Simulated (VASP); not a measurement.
# PaTe (Pm-3m) in VASP: further runs, part 2 of 2

VASP 6.6.1. The steps go on from the part before.

### Step 4. Single point, PBE+U, collinear spin (28.52 Å³/atom)

File INCAR:

```
ALGO = Normal
EDIFF = 1E-6
ENCUT = 520
GGA = PE
ISIF = 2
ISMEAR = 0
ISPIN = 2
LASPH = T
LCHARG = F
LDAU = T
LDAUJ = 0 0
LDAUL = 3 -1
LDAUPRINT = 1
LDAUTYPE = 2
LDAUU = 3 0
LMAXMIX = 6
LORBIT = 11
LREAL = F
LWAVE = F
MAGMOM = 1.68 -0.04
NBANDS = 20
NELM = 150
PREC = Accurate
SIGMA = 0.05
```

File KPOINTS:

```
k-points
0
Gamma
  8 8 8
```

File POSCAR:

```
PaTe
1.0
    3.8491853663      0.0000000000      0.0000000000
    0.0000000000      3.8491853663      0.0000000000
    0.0000000000      0.0000000000      3.8491853663
Pa Te
1 1
Direct
    0.0000000000      0.0000000000      0.0000000000
    0.5000000000      0.5000000000      0.5000000000
```

Potentials or basis: VASP PAW PBE potentials, release 64 (Pa, Te).

Launch:

```console
> cat potpaw_PBE.64/Pa/POTCAR potpaw_PBE.64/Te/POTCAR > POTCAR
> mpirun -np 1 vasp_std > vasp.out
```

OUTCAR:

```text
EDIFF = 1E-6
   ENCUT = 520
   GGA = PE
   ISIF = 2
   ISMEAR = 0
   ISPIN = 2
   LASPH = T
   LORBIT = 11
   LREAL = F
   NELM = 150
   PREC = Accurate

 ion  position               nearest neighbor table
   1  0.000  0.000  0.000-   2 3.33   2 3.33   2 3.33   2 3.33   2 3.33   2 3.33   2 3.33   2 3.33

   2  0.500  0.500  0.500-   1 3.33   1 3.33   1 3.33   1 3.33   1 3.33   1 3.33   1 3.33   1 3.33

  LATTYP: Found a simple cubic cell.
 ALAT       =     3.8491853663

  Lattice vectors:

 A1 = (   3.8491853663,   0.0000000000,   0.0000000000)
 A2 = (   0.0000000000,   3.8491853663,   0.0000000000)
 A3 = (   0.0000000000,   0.0000000000,   3.8491853663)

Analysis of symmetry for initial positions (statically):
=====================================================================
 Subroutine PRICEL returns:
 Original cell was already a primitive cell.

 Routine SETGRP: Setting up the symmetry group for a
 simple cubic supercell.

 Subroutine GETGRP returns: Found 48 space group operations
 (whereof 48 operations were pure point group operations)
 out of a pool of 48 trial point group operations.

The static configuration has the point symmetry O_h .

Analysis of symmetry for dynamics (positions and initial velocities):
=====================================================================
 Subroutine PRICEL returns:
 Original cell was already a primitive cell.

 Routine SETGRP: Setting up the symmetry group for a
 simple cubic supercell.

 Subroutine GETGRP returns: Found 48 space group operations
[... 197 lines left out ...]
  o =  0.3471  v =  0.0000  0.0000  0.0000  0.9951 -0.0607 -0.0000  0.0784  0.0000  0.0000  0.0000  0.0000  0.0000  0.0000  0.0000      0.0000  0.0000  0.0000  0.0000  0.0000  0.0000  0.0000  0.0000  0.0000  0.0000  0.0000  0.0000  0.0000  0.0000
  o =  0.3471  v =  0.0000 -0.0000 -0.0000 -0.0991 -0.6094  0.0000  0.7867  0.0000  0.0000  0.0000  0.0000  0.0000  0.0000  0.0000      0.0000  0.0000  0.0000  0.0000  0.0000  0.0000  0.0000  0.0000  0.0000  0.0000  0.0000  0.0000  0.0000  0.0000
  o =  0.3471  v = -0.7906  0.0000 -0.6124  0.0000  0.0000  0.0000 -0.0000  0.0000  0.0000  0.0000  0.0000  0.0000  0.0000  0.0000      0.0000  0.0000  0.0000  0.0000  0.0000  0.0000  0.0000  0.0000  0.0000  0.0000  0.0000  0.0000  0.0000  0.0000

 number of electron      18.9999998 magnetization       1.4105038

 Free energy of the ion-electron system (eV)
  ---------------------------------------------------
  ext. energy  EPLUGINS =         0.00000000
  ---------------------------------------------------
  free energy    TOTEN  =       -12.27301487 eV

  energy without entropy =      -12.26520924  energy(sigma->0) =      -12.26911205

 E-fermi :  10.3295     XC(G=0): -10.7788

 val. band max:       10.3254550031   @ k =   0.5000   0.2500   0.1250
 cond. band min:      10.3316754542   @ k =   0.3750   0.3750   0.2500
 fundamental gap:      0.0062204511
 Fermi energy:        10.3295018357

 spin component 1

 k-point     1 :       0.0000    0.0000    0.0000
  band No.  band energies     occupation
      1     -32.8507      1.00000
      2      -8.9308      1.00000
      3      -8.9308      1.00000
      4      -8.9308      1.00000
      5      -2.6419      1.00000
      6       8.1729      1.00000
[... 1097 lines left out ...]
     19      14.2712      0.00000
     20      15.6885      0.00000

 [... further k-points ...]
[... 5 lines left out ...]
  --------------------------------------------------------------------------------------
  -------------------------------------------------------------------------------------
  Total       -1.6883746     -1.6883746     -1.6883746      0.0000000      0.0000000      0.0000000
  in kB      -47.4321617    -47.4321617    -47.4321617      0.0000000      0.0000000      0.0000000
  external PRESSURE =     -47.4321617 kB  Pullay stress =       0.0000000 kB

 VOLUME and BASIS-vectors are now :
 -----------------------------------------------------------------------------
  energy-cutoff  :      520.00
  volume of cell :       57.03
      direct lattice vectors                 reciprocal lattice vectors
     3.849185366  0.000000000  0.000000000     0.259795231  0.000000000  0.000000000
     0.000000000  3.849185366  0.000000000     0.000000000  0.259795231  0.000000000
     0.000000000  0.000000000  3.849185366     0.000000000  0.000000000  0.259795231

 POSITION                                       TOTAL-FORCE (eV/Angst)
 -----------------------------------------------------------------------------------
      0.00000      0.00000      0.00000         0.000000      0.000000      0.000000
      1.92459      1.92459      1.92459         0.000000      0.000000      0.000000
 -----------------------------------------------------------------------------------
    total drift:                                0.000000     -0.000000     -0.000000

  FREE ENERGIE OF THE ION-ELECTRON SYSTEM (eV)
  ---------------------------------------------------
  free  energy   TOTEN  =       -12.2730148651 eV

  energy  without entropy=      -12.2652092416  energy(sigma->0) =      -12.26911205

 total charge

# of ion       s       p       d       f       tot
--------------------------------------------------
    1        2.139   5.825   1.222   1.220  10.407
    2        1.338   2.043   0.050   0.000   3.432
--------------------------------------------------
tot          3.478   7.868   1.273   1.220  13.839

 magnetization (x)

# of ion       s       p       d       f       tot
--------------------------------------------------
    1        0.034   0.031   0.123   1.024   1.211
    2       -0.004  -0.044   0.007   0.000  -0.041
--------------------------------------------------
tot          0.030  -0.013   0.130   1.024   1.171
```

stdout:

```text
POSCAR found type information on POSCAR PaTe
 POSCAR found :  2 types and       2 ions
 scaLAPACK will be used
 LDA part: xc-table for (Slater+PW92), standard interpolation
 POSCAR, INCAR and KPOINTS ok, starting setup
 FFT: planning ... GRIDC
 FFT: planning ... GRID_SOFT
 FFT: planning ... GRID
 WAVECAR not read
 entering main loop
```

Run time: 86 s. Hardware: 1 thread of Intel Xeon Platinum 8259CL at 2.50GHz (Skylake/Cascade Lake), shared host; peak memory 0.24 GiB.

Results:

```yaml
Free_energy: -12.2730 eV
Pressure: -4.7 GPa
Net_moment: 1.41 μB per cell
Site_moments: Pa +1.21; Te -0.04 μB
Valence_electrons_inside_the_program's_atomic_spheres: Pa 10.41; Te 3.43
```

Eigenvalues of the final occupation matrices:
```csv
site,spin,trace,eigenvalues
site 1 f,1,1.13,0.01 0.01 0.01 0.05 0.35 0.35 0.35
site 1 f,2,0.10,0.01 0.01 0.01 0.01 0.01 0.01 0.04
```

Caveat: the cell stands under tension; spin-orbit coupling is left out, which moves the levels of the heavy elements; the U is typed as a test and isn't derived for this compound.

### Step 5. The runs side by side

| cell | gap on the mesh (eV) | pressure (GPa) | moment (μB) |
| --- | --- | --- | --- |
| a = 3.847 Å, 2 atoms | none | -4.7 | 1.40 |
| a = 3.852 Å, 2 atoms | none | -4.8 | 1.42 |
| a = 3.849 Å, 2 atoms | none | -4.7 | 1.41 |

Alike in all rows: task single point; level PBE+U; potentials or basis VASP PAW PBE potentials, release 64 (Pa, Te); spin collinear; Pa f U = 3.0 eV; k mesh 8 × 8 × 8; cutoff (eV) 520; smearing gaussian 0.05 eV.

Caveats: the cell stands under tension; spin-orbit coupling is left out, which moves the levels of the heavy elements; the U is typed as a test and isn't derived for this compound.

Absolute energies hang on the potentials; compare differences alone.
